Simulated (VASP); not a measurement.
Set up this calculation in VASP 6.6.1, as the native input.

```
Task                   : single point
Functional             : PBEsol
Potentials or basis    : VASP PAW PBE potentials, release 64 (Mn_pv)
Cutoff                 : 520 eV
k mesh                 : 11 × 11 × 15
Occupations            : fermi-dirac, width 0.1 eV
Spin                   : no spin polarisation
Dipole correction      : no
Further INCAR settings : ALGO = Normal; EDIFF = 1e-06; NBANDS = 26
```

The structure of Mn lies in POSCAR:

```
Mn
1.0
    3.6961457634      0.0000000000      0.0000000000
   -1.8480728817      3.2009561272      0.0000000000
    0.0000000000      0.0000000000      2.3200010855
Mn
3
Direct
    0.0000000000      1.0000000000      0.0000000000
    0.3333333333      0.6666666667      0.5000000000
    0.6666666667      0.3333333333      0.5000000000
```

This isn't the form of Mn at room conditions, which is a 58-atom cubic cell.

These files were run (other wordings do the same):

INCAR

```
  ALGO = Normal
  EDIFF = 1E-6
  ENCUT = 520
  GGA = PS
  ISIF = 2
  ISMEAR = -1
  LASPH = True
  LCHARG = False
  LREAL = False
  LWAVE = False
  NBANDS = 26
  NELM = 60
  PREC = Accurate
  SIGMA = 0.1
```

KPOINTS

```
k-points
0
Gamma
  11 11 15
```

Potentials or basis: VASP PAW PBE potentials, release 64 (Mn_pv).

Run with:

```console
$ cat potpaw_PBE.64/Mn_pv/POTCAR > POTCAR
$ mpirun -np 1 vasp_std > vasp.out
```

It gave:

| Property | Result |
| --- | --- |
| Pressure | 51.3 GPa |
| Band gap on the k mesh | zero (an odd number of electrons rules out a gap without spin polarisation) |

Caveat: the cell stands under pressure; the PAW data sets were made with another functional, which shifts forces and pressure a little; the run has no spin polarisation.

It took 2.2 min on 1 thread of Intel Xeon 8259CL, with other jobs on the host, peak memory 0.19 GiB.
